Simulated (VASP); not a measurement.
Wanted: the native input for a VASP 6.6.1 run.

```yaml
Task: single point
Functional: PBEsol
Potentials_or_basis: VASP PAW PBE potentials, release 64 (Al, Ru_pv)
Cutoff: 520 eV
k_mesh: 16 × 16 × 16
Occupations: gaussian, width 0.1 eV
Spin: no spin polarisation
Dipole_correction: no
Further_INCAR_settings: ALGO = Fast; EDIFF = 1e-06; NBANDS = 26
```

The structure of Al3Ru2 lies in POSCAR:

```
Al3Ru2
1.0
   -1.5389008750      1.5389008750      7.1431020300
    1.5389008750     -1.5389008750      7.1431020300
    1.5389008750      1.5389008750     -7.1431020300
Al Ru
3 2
Direct
    0.0000000000      0.0000000000      0.0000000000
    0.8061846200      0.8061846200      0.0000000000
    0.6058685700      0.6058685700      0.0000000000
    0.1938153800      0.1938153800      0.0000000000
    0.3941314300      0.3941314300      0.0000000000
```

The input as run:

INCAR

```
SYSTEM = Al3Ru2
PREC = Accurate
ENCUT = 520
EDIFF = 1E-6
ISMEAR = 0
SIGMA = 0.1
LREAL = .FALSE.
LASPH = .TRUE.
NELM = 60
ALGO = Fast
ISIF = 2
LWAVE = .FALSE.
LCHARG = .FALSE.
GGA = PS
NBANDS = 26
```

KPOINTS

```
Automatic mesh
0
G
  16 16 16
  0 0 0
```

Potentials or basis: VASP PAW PBE potentials, release 64 (Al, Ru_pv).

The run is started by

```sh
$ cat potpaw_PBE.64/Al/POTCAR potpaw_PBE.64/Ru_pv/POTCAR > POTCAR
$ mpirun -np 1 vasp_std > vasp.out
```

Results of the run:

The pressure is -0.2 GPa and the largest force is 2.559 eV/Å. The band gap on the k mesh is zero (an odd number of electrons rules out a gap without spin polarisation).

Caveat: the PAW data sets were made with another functional, which shifts forces and pressure a little.

Wall time 24 min on 1 thread of AMD EPYC 9R45 96-Core Processor (Zen 5) (shared host), peak memory 0.76 GiB.
